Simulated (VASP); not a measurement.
# BH24C12F3 in VASP: a series of runs

Runs on BH24C12F3. Level: PBE+D3(BJ). Tasks: single point.

Program: VASP 6.6.1. These are calculated values, not measurements. Logs are shortened: lines on timing, memory, paths and dates and some standing lists are left out, and cuts for length are marked.

## Step 1: The cell of the first run

The cell holds an amorphous packing of atoms, 40 atoms: a = 6.677 Å, b = 6.677 Å, c = 6.677 Å, α = 90.00°, β = 90.00°, γ = 90.00°.

## Step 2: Single point, PBE+D3(BJ)

Input file INCAR:

```
PREC = Accurate ; ENCUT = 520
EDIFF = 1E-6 ; ISMEAR = -1
SIGMA = 0.05 ; LREAL = Auto
LASPH = T ; NELM = 100
ALGO = Normal ; ISIF = 2
LWAVE = F ; LCHARG = T
GGA = PE ; IVDW = 12
LELF = T ; LVHAR = T
NBANDS = 74
```

Input file KPOINTS:

```
Automatic mesh
0
Gamma
  1 1 1
```

Input file POSCAR:

```
BH24C12F3
1.0
    6.6772560000      0.0000000000      0.0000000000
    0.0000000000      6.6772560000      0.0000000000
    0.0000000000      0.0000000000      6.6772560000
B F C H
1 3 12 24
Direct
    1.0213177389      0.8753146502      0.6136952065
    1.1538422370      0.9562161463      0.4981088040
    0.8521015219      0.9217558830      0.5578189604
    1.0608399618      0.7854274271      0.7791673705
    0.9126353700      0.8387427410      0.1067504376
    0.9366871661      0.6883366461      0.2272490376
    0.6962440859      0.2314274007      0.1293345650
    0.6776586071      0.3014112384     -0.0547680065
    0.4685457619     -0.0832976899      0.8018413552
    0.4763034396     -0.2264403222      0.6611398455
    0.5768986542      0.4114863950      0.4500800928
    0.6159566145      0.2352313585      0.5224151957
    0.3836905459      0.9497314466      0.2239392948
    0.3496346403      0.7652394936      0.1507505478
    0.0170279528      0.3429552499      0.6673549734
    0.1420942974      0.3705713844      0.8180456163
    0.8952330119      0.7607017014     -0.0494065227
    0.9474700386      0.9999616609      0.0988879264
    0.9058211936      0.5268182020      0.1717921254
    0.9855844976      0.6731507673      0.3861316685
    0.6002914970      0.1209628626      0.1977758528
    0.8000741622      0.2978469000      0.1994382123
    0.6003064732      0.2798155410     -0.1820807829
    0.7935445339      0.4308506368     -0.0919539404
    0.3590247251      0.0507993104      0.7885125267
    0.5234635305     -0.1266687993      0.9518730449
    0.3685645720     -0.2284171821      0.5375112172
    0.5848809751     -0.3387619106      0.7222727420
    0.4129540638      0.4710917179      0.4497356399
    0.7063829813      0.5309815888      0.4931816303
    0.5500762589      0.0811560917      0.5371218357
    0.7485260412      0.2270992755      0.5722410523
    0.2980865194      1.0782273437      0.1614136106
    0.4727690536      0.9884599302      0.3616605384
    0.2631470173      0.7365151194      0.0150061642
    0.4311651373      0.6516149748      0.2415063912
   -0.1385898639      0.3108013232      0.6841133543
    0.0809014961      0.3781643238      0.5326739008
    0.0804821621      0.3093486306      0.9534904757
    0.3194875260      0.3413228428      0.7934247242
```

Potentials or basis: VASP PAW PBE potentials, release 64 (B, F, C, H).

Command:

```bash
> cat potpaw_PBE.64/B/POTCAR potpaw_PBE.64/F/POTCAR potpaw_PBE.64/C/POTCAR potpaw_PBE.64/H/POTCAR > POTCAR
> mpirun -np 1 vasp_gam > vasp.out
```

OUTCAR:

```text
PREC = Accurate
   ENCUT = 520
   EDIFF = 1E-6
   ISMEAR = -1
   LREAL = Auto
   LASPH = T
   NELM = 100
   ISIF = 2
   GGA = PE
   IVDW = 12
 IVDW          = 12

 ion  position               nearest neighbor table
   1  0.021  0.875  0.614-   3 1.23   4 1.28   2 1.29
   2  0.154  0.956  0.498-   1 1.29
   3  0.852  0.922  0.558-   1 1.23
   4  0.061  0.785  0.779-   1 1.28
   5  0.913  0.839  0.107-  18 1.10  17 1.17   6 1.30
   6  0.937  0.688  0.227-  20 1.11  19 1.16   5 1.30
   7  0.696  0.231  0.129-  22 0.95  21 1.08   8 1.32
   8  0.678  0.301  0.945-  23 1.01  24 1.19   7 1.32
   9  0.469  0.917  0.802-  26 1.11  25 1.16  10 1.34
  10  0.476  0.774  0.661-  27 1.10  28 1.12   9 1.34
  11  0.577  0.411  0.450-  29 1.16  30 1.21  12 1.30
  12  0.616  0.235  0.522-  32 0.95  31 1.12  11 1.30
  13  0.384  0.950  0.224-  33 1.11  34 1.13  14 1.34
  14  0.350  0.765  0.151-  35 1.09  36 1.11  13 1.34
  15  0.017  0.343  0.667-  38 1.02  37 1.07  16 1.32
  16  0.142  0.371  0.818-  39 1.07  40 1.21  15 1.32
  17  0.895  0.761  0.951-   5 1.17
  18  0.947  1.000  0.099-   5 1.10
  19  0.906  0.527  0.172-   6 1.16
  20  0.986  0.673  0.386-   6 1.11
  21  0.600  0.121  0.198-   7 1.08
  22  0.800  0.298  0.199-   7 0.95
[... 16 lines left out ...]
  39  0.080  0.309  0.953-  16 1.07
  40  0.319  0.341  0.793-  16 1.21

  LATTYP: Found a simple cubic cell.
 ALAT       =     6.6772560000

  Lattice vectors:

 A1 = (   6.6772560000,   0.0000000000,   0.0000000000)
 A2 = (   0.0000000000,   6.6772560000,   0.0000000000)
 A3 = (   0.0000000000,   0.0000000000,   6.6772560000)

Analysis of symmetry for initial positions (statically):
=====================================================================
 Subroutine PRICEL returns:
 Original cell was already a primitive cell.

 Routine SETGRP: Setting up the symmetry group for a
 simple cubic supercell.

 Subroutine GETGRP returns: Found  1 space group operations
 (whereof  1 operations were pure point group operations)
 out of a pool of 48 trial point group operations.

The static configuration has the point symmetry C_1 .

Analysis of symmetry for dynamics (positions and initial velocities):
=====================================================================
 Subroutine PRICEL returns:
 Original cell was already a primitive cell.

 Routine SETGRP: Setting up the symmetry group for a
 simple cubic supercell.

 Subroutine GETGRP returns: Found  1 space group operations
 (whereof  1 operations were pure point group operations)
 out of a pool of 48 trial point group operations.

The dynamic configuration has the point symmetry C_1 .

 Subroutine INISYM returns: Found  1 space group operations
 (whereof  1 operations are pure point group operations),
 and found     1 'primitive' translations

----------------------------------------------------------------------------------------

                                     Primitive cell

  volume of cell :     297.7105

  direct lattice vectors                    reciprocal lattice vectors
     6.677256000  0.000000000  0.000000000     0.149762118  0.000000000  0.000000000
     0.000000000  6.677256000  0.000000000     0.000000000  0.149762118  0.000000000
     0.000000000  0.000000000  6.677256000     0.000000000  0.000000000  0.149762118

  length of vectors
     6.677256000  6.677256000  6.677256000     0.149762118  0.149762118  0.149762118

  position of ions in fractional coordinates (direct lattice)
     0.021317739  0.875314650  0.613695206
     0.153842237  0.956216146  0.498108804
     0.852101522  0.921755883  0.557818960
     0.060839962  0.785427427  0.779167370
     0.912635370  0.838742741  0.106750438
     0.936687166  0.688336646  0.227249038
[... 32 lines left out ...]
     0.080482162  0.309348631  0.953490476
     0.319487526  0.341322843  0.793424724

  ion indices of the primitive-cell ions
   primitive index   ion index
                 1           1
                 2           2
                 3           3
                 4           4
                 5           5
                 6           6
[... 32 lines left out ...]
                39          39
                40          40

----------------------------------------------------------------------------------------

 KPOINTS: Automatic mesh

Automatic generation of k-mesh.
 Grid dimensions read from file:
 generate k-points for:    1    1    1

 Generating k-lattice:

  Cartesian coordinates                     Fractional coordinates (reciprocal lattice)
     0.149762118  0.000000000  0.000000000     1.000000000  0.000000000  0.000000000
     0.000000000  0.149762118  0.000000000     0.000000000  1.000000000  0.000000000
     0.000000000  0.000000000  0.149762118     0.000000000  0.000000000  1.000000000

  Length of vectors
     0.149762118  0.149762118  0.149762118

  Shift w.r.t. Gamma in fractional coordinates (k-lattice)
     0.000000000  0.000000000  0.000000000

 Subroutine IBZKPT returns following result:
 ===========================================

 Found      1 irreducible k-points:

 Following reciprocal coordinates:
            Coordinates               Weight
  0.000000  0.000000  0.000000      1.000000
   k-points           NKPTS =      1   k-points in BZ     NKDIM =      1   number of bands    NBANDS=     74
   number of dos      NEDOS =    301   number of ions     NIONS =     40
   total plane-waves  NPLWV = 125000
   dimension x,y,z NGX =    50 NGY =   50 NGZ =   50
   dimension x,y,z NGXF=   100 NGYF=  100 NGZF=  100
   ions per type =               1   3  12  24
   NGX,Y,Z   is equivalent  to a cutoff of  12.45, 12.45, 12.45 a.u.
   NGXF,Y,Z  is equivalent  to a cutoff of  24.90, 24.90, 24.90 a.u.
 SYSTEM =  unknown system
   PREC   = accura    normal or accurate (medium, high low for compatibility)
   ISTART =      0    job   : 0-new  1-cont  2-samecut
   ICHARG =      2    charge: 1-file 2-atom 10-const
   ISPIN  =      1    spin polarized calculation?
   LNONCOLLINEAR =      F non collinear calculations
   LSORBIT =      F    spin-orbit coupling
   LASPH  =      T    aspherical Exc in radial PAW
   ENCUT  =  520.0 eV  38.22 Ry    6.18 a.u.  12.42 12.42 12.42*2*pi/ulx,y,z
   NELM   =    100;   NELMIN=  2; NELMDL= -5     # of ELM steps
   EDIFF  = 0.1E-05   stopping-criterion for ELM
   LREAL  =      T    real-space projection
   EDIFFG = 0.1E-04   stopping-criterion for IOM
   NSW    =      0    number of steps for IOM
   IBRION =     -1    ionic relax: 0-MD 1-quasi-New 2-CG
   NFREE  =      0    steps in history (QN), initial steepest desc. (CG)
   ISIF   =      2    stress and relaxation
   ISYM   =      2    0-nonsym 1-usesym 2-fastsym
   POTIM  = 0.5000    time-step for ionic-motion
   TEBEG  =    0.0;   TEEND  =   0.0 temperature during run
   PSTRESS=    0.0 pullay stress
   NELECT =      96.0000    total number of electrons
   NUPDOWN=      -1.0000    fix difference up-down
   EMIN   =  10.00;   EMAX   =-10.00  energy-range for DOS
   EFERMI =   0.00;   METHOD = LEGACY
   ISMEAR =    -1;   SIGMA  =   0.05  broadening in eV -4-tet -1-fermi 0-gaus
   EFERMI_NEDOS =   21; number of points for ismear=-14 and -15
   IALGO  =     38    algorithm
   IMIX   =      4    mixing-type and parameters
     AMIX     =   0.40;   BMIX     =  1.00
     AMIX_MAG =   1.60;   BMIX_MAG =  1.00
  volume/ion in A,a.u.               =       7.44        50.23
  Fermi-wavevector in a.u.,A,eV,Ry     =   1.122623  2.121450 17.147179  1.260282
  Thomas-Fermi vector in A             =   2.259284
   LORBIT       =      0    0 simple, 1 ext, 2 COOP (PROOUT), +10 PAW based schemes
   GGA     = PE    functional components
   LHFCALC =     F    Hartree Fock is set to
   AEXX    =    0.0000 exact exchange contribution
   IVDW    =    12    specifies the selected vdW correction
   LEPSILON=     F    determine dielectric tensor
   LRPA    =     F    only Hartree local field effects (RPA)
 non-spin polarized calculation
  energy-cutoff  :      520.00
  volume of cell :      297.71
 maximum number of plane-waves:      4061
 NGX is ok and might be reduce to    50
   NGX = 25   NGY = 25   NGZ = 25

 number of electron      95.9999984 magnetization

 Free energy of the ion-electron system (eV)
  ---------------------------------------------------
  ext. energy  EPLUGINS =         0.00000000
  ---------------------------------------------------
  free energy    TOTEN  =      -202.83362765 eV

  energy without entropy =     -202.83362765  energy(sigma->0) =     -202.83362765

 E-fermi :   1.0321     XC(G=0):  -8.5411

 val. band max:       -0.1657570906   @ k =   0.0000   0.0000   0.0000
 cond. band min:       3.2103029742   @ k =   0.0000   0.0000   0.0000
 fundamental gap:      3.3760600648
 Fermi energy:         1.0321482597

 k-point     1 :       0.0000    0.0000    0.0000
  band No.  band energies     occupation
      1     -27.5118      2.00000
      2     -26.5755      2.00000
      3     -25.7647      2.00000
      4     -15.0051      2.00000
      5     -14.1104      2.00000
      6     -13.9760      2.00000
[... 52 lines left out ...]
     59       6.8052      0.00000
     60       7.0579      0.00000
 [bands above 60 left out]

------------------------ aborting loop because EDIFF is reached ----------------------------------------

 Edisp (eV)   -2.90753

 E8    (eV) :    -0.6968

  FORCE on cell =-STRESS in cart. coord.  units (eV):
  Direction    XX          YY          ZZ          XY          YZ          ZX
  --------------------------------------------------------------------------------------
  -------------------------------------------------------------------------------------
  Total      29.97088     8.98458    33.35942     1.03973    -1.80116    -1.06387
  in kB     161.29320    48.35200   179.52915     5.59546    -9.69323    -5.72540
  external pressure =      129.72 kB  Pullay stress =        0.00 kB

 VOLUME and BASIS-vectors are now :
 -----------------------------------------------------------------------------
  energy-cutoff  :      520.00
  volume of cell :      297.71
      direct lattice vectors                 reciprocal lattice vectors
     6.677256000  0.000000000  0.000000000     0.149762118  0.000000000  0.000000000
     0.000000000  6.677256000  0.000000000     0.000000000  0.149762118  0.000000000
     0.000000000  0.000000000  6.677256000     0.000000000  0.000000000  0.149762118

 POSITION                                       TOTAL-FORCE (eV/Angst)
 -----------------------------------------------------------------------------------
      0.14234      5.84470      4.09780         2.695230      0.275961      0.036840
      1.02724      6.38490      3.32600         2.114525      1.224356     -0.459805
      5.68970      6.15480      3.72470        -6.025653      0.691534     -0.680987
      0.40624      5.24450      5.20270         1.248488     -1.208253     -0.163425
      6.09390      5.60050      0.71280        -0.361222     -0.470137     -3.143916
      6.25450      4.59620      1.51740        -0.223591     -3.450701      1.574919
[... 32 lines left out ...]
      0.53740      2.06560      6.36670         0.242587      0.410734      1.283230
      2.13330      2.27910      5.29790        -2.944339      1.488936      0.417223
 -----------------------------------------------------------------------------------
    total drift:                               -0.028005     -0.027781      0.012728

  FREE ENERGIE OF THE ION-ELECTRON SYSTEM (eV)
  ---------------------------------------------------
  free  energy   TOTEN  =      -205.7411550537 eV

  energy  without entropy=     -205.7411550536  energy(sigma->0) =     -205.74115505
```

Run time: 63 s. Hardware: 1 thread of Intel Xeon Platinum 8259CL at 2.50GHz (Skylake/Cascade Lake), shared host; peak memory 0.34 GiB.

Results:

| Item | Value |
| --- | --- |
| Free energy | -205.7412 eV |
| Pressure | 13.0 GPa |
| Largest force | 7.150 eV/Å |
| Band gap on the k mesh | 3.38 eV |
| Dispersion energy per atom | -0.073 eV |

Forces on the atoms (eV/Å):
```
B    2.695  0.276  0.037
F    2.115  1.224 -0.460
F   -6.026  0.692 -0.681
F    1.248 -1.208 -0.163
C   -0.361 -0.470 -3.144
C   -0.224 -3.451  1.575
C   -4.916 -2.740 -4.410
C    3.879  3.154  1.909
C   -1.725  0.402 -0.367
C    0.707  0.337  2.373
C   -1.246  3.763  2.081
C   -5.596 -2.181 -1.657
C   -1.275 -0.101  0.026
C    1.277  0.555  1.969
C    0.787  1.024  1.186
C    3.063 -2.886  0.090
H   -1.104  1.769  2.474
H   -0.157 -0.754  0.716
H    0.380  1.997  0.415
H   -0.078  0.356 -0.511
H    0.477 -0.182 -0.385
H    4.921  2.689  4.079
H   -2.325 -1.324 -2.193
H   -1.734 -1.315  0.750
H    1.199 -1.496  0.455
H    0.695  1.087 -1.083
H    1.173 -0.485 -0.181
H   -0.933 -0.036 -1.363
H    1.919 -0.640 -0.873
H   -2.182 -1.586 -1.239
H   -0.333  1.914 -0.038
H    5.718 -1.345  1.349
H    0.550 -0.212  0.146
H   -0.976 -1.021 -1.431
H    0.312 -0.292  0.709
H   -0.531 -0.137 -1.230
H    0.716  0.561  0.514
H    0.592  0.164 -3.143
H    0.243  0.411  1.283
H   -2.944  1.489  0.417
```

Caveat: the k points lie up to 0.94 Å⁻¹ apart.

## Step 3: Single point, PBE+D3(BJ)

This run uses another cell than the first one, of 9.39 Å³/atom, 1.262 times its volume.

Input file INCAR:

```
PREC     = Accurate       # precision mode
ENCUT    = 520            # plane-wave cutoff, eV
EDIFF    = 1E-6           # SCF threshold, eV
ISMEAR   = -1             # smearing method
SIGMA    = 0.05           # smearing width, eV
LREAL    = Auto         
LASPH    = True           # aspherical terms in the spheres
NELM     = 60             # most SCF steps
ALGO     = Normal         # electronic algorithm
ISIF     = 2              # what is computed and relaxed
LWAVE    = False          # write WAVECAR
LCHARG   = True           # write CHGCAR
GGA      = PE             # functional
IVDW     = 12             # dispersion correction
LELF     = True           # ELF
LVHAR    = True         
NBANDS   = 74             # bands
```

KPOINTS is that of step 2.

Input file POSCAR:

```
BH24C12F3
1.0
    7.2154410000      0.0000000000      0.0000000000
    0.0000000000      7.2154410000      0.0000000000
    0.0000000000      0.0000000000      7.2154410000
B F C H
1 3 12 24
Direct
    1.0031264894      0.8933618888      0.5833461877
    1.1477330353      0.9513070649      0.4955483663
    0.8384657293      0.9032157563      0.5062615022
    1.0397008305      0.7933264232      0.7404952795
    0.9041997572      0.8390478143      0.1751937269
    0.8517012335      0.6650875532      0.1755540652
    0.6842409217      0.2717228233      0.1249265291
    0.5988268770      0.3206734003     -0.0347310719
    0.4572832069     -0.0626157154      0.7936867615
    0.5348945407     -0.2206795122      0.7185977960
    0.5245833207      0.3945427591      0.5256643357
    0.4956730988      0.2121838430      0.5150759323
    0.3627221122      0.8239551817      0.2068342046
    0.2916107276      0.6943996909      0.0882274555
    0.0399005411      0.2561174016      0.6336688222
    0.1434423759      0.3151574519      0.7618661146
    0.8268794659      0.8984066255      0.0634749837
    0.9922609027      0.9085653947      0.2538860757
    0.7529823887      0.6161508354      0.0775420380
    0.8933896071      0.5408955600      0.2485364373
    0.7263034927      0.1340181425      0.1227506399
    0.7379590520      0.3787987456      0.2330557481
    0.5866585286      0.2307689856     -0.1416406842
    0.5997693003      0.4755634479     -0.0808959563
    0.3733936706      0.0345231844      0.7193323319
    0.5348113857      0.0117248551      0.8925719163
    0.5133573956     -0.2799828867      0.5876425294
    0.6526835990     -0.3021436943      0.7871452348
    0.4153730867      0.5056101214      0.5164479898
    0.6652677224      0.4772819846      0.5807683827
    0.4030245691      0.1259105299      0.4620646195
    0.6460866356      0.1312324500      0.5498208633
    0.3125796469      0.9545639691      0.2073608529
    0.4439645477      0.8030139807      0.3291690695
    0.1881381886      0.7231158844     -0.0129444617
    0.3730056139      0.5784816202      0.1372473283
   -0.1023083690      0.3072438677      0.6497731739
    0.0940621647      0.2620214066      0.4917370955
    0.0757819238      0.3347681729      0.8999865705
    0.2776129692      0.4019296949      0.7049742351
```

Potentials or basis: VASP PAW PBE potentials, release 64 (B, F, C, H).

Command:

```bash
> cat potpaw_PBE.64/B/POTCAR potpaw_PBE.64/F/POTCAR potpaw_PBE.64/C/POTCAR potpaw_PBE.64/H/POTCAR > POTCAR
> mpirun -np 1 vasp_gam > vasp.out
```

It took 77 s on 1 thread of Intel Xeon Platinum 8259CL at 2.50GHz (Skylake/Cascade Lake), shared host; peak memory 0.37 GiB.

The run converged. Its results:

| Quantity | Value |
| --- | --- |
| Free energy | -209.3224 eV |
| Pressure | 4.6 GPa |
| Largest force | 8.481 eV/Å |
| Band gap on the k mesh | 3.27 eV |
| Dispersion energy per atom | -0.057 eV |

Forces on the atoms (eV/Å):
```
B   -0.101 -1.410  2.069
F    1.525  0.265 -1.118
F   -0.543  0.054  0.839
F   -0.950  0.647 -0.945
C   -3.080 -2.164 -3.069
C    0.194 -1.409  0.274
C   -0.285  3.013 -0.705
C    2.144  4.509  2.316
C    2.139 -2.239 -2.107
C    0.733  1.452  2.433
C    0.691  2.287  1.118
C    8.126  1.629  1.800
C   -1.360 -2.224 -1.238
C    2.902  1.440  3.555
C   -3.243  0.436 -4.294
C    4.206  3.814  3.207
H    0.071  1.401 -0.373
H    2.758  1.921  1.856
H   -0.700  0.270 -0.789
H    0.939  0.363  0.983
H    0.454 -2.021  1.107
H   -1.034 -1.917 -1.318
H   -0.567 -1.787 -2.155
H   -0.714 -1.951  0.806
H   -1.030 -0.295 -0.260
H    0.159 -0.361  1.674
H   -0.962 -0.046 -1.184
H   -1.097  1.210 -0.155
H    0.355 -0.895 -0.551
H   -2.293 -2.201 -1.064
H   -3.340 -1.948 -1.516
H   -3.091  1.212 -0.775
H   -1.110  3.447 -0.354
H    0.876 -0.804  0.076
H   -0.121 -0.401 -0.518
H   -0.846 -1.707 -1.333
H   -0.720 -1.550  0.024
H   -0.300 -0.086 -0.045
H    0.909  0.279 -0.372
H   -1.695 -2.231  2.100
```

Stress tensor (GPa, compression positive):
```
3.10 1.20 1.77
1.20 4.66 1.82
1.77 1.82 6.07
```

Levels at points of the mesh, in eV from the valence-band top:
```csv
k point,band 46,band 47,band 48,band 49,band 50,band 51
"(0.00, 0.00, 0.00)",-0.91,-0.60,0.00,3.27,3.85,4.07
```

Caveat: the k points lie up to 0.87 Å⁻¹ apart.

(Part 1 of 2 ends here.)
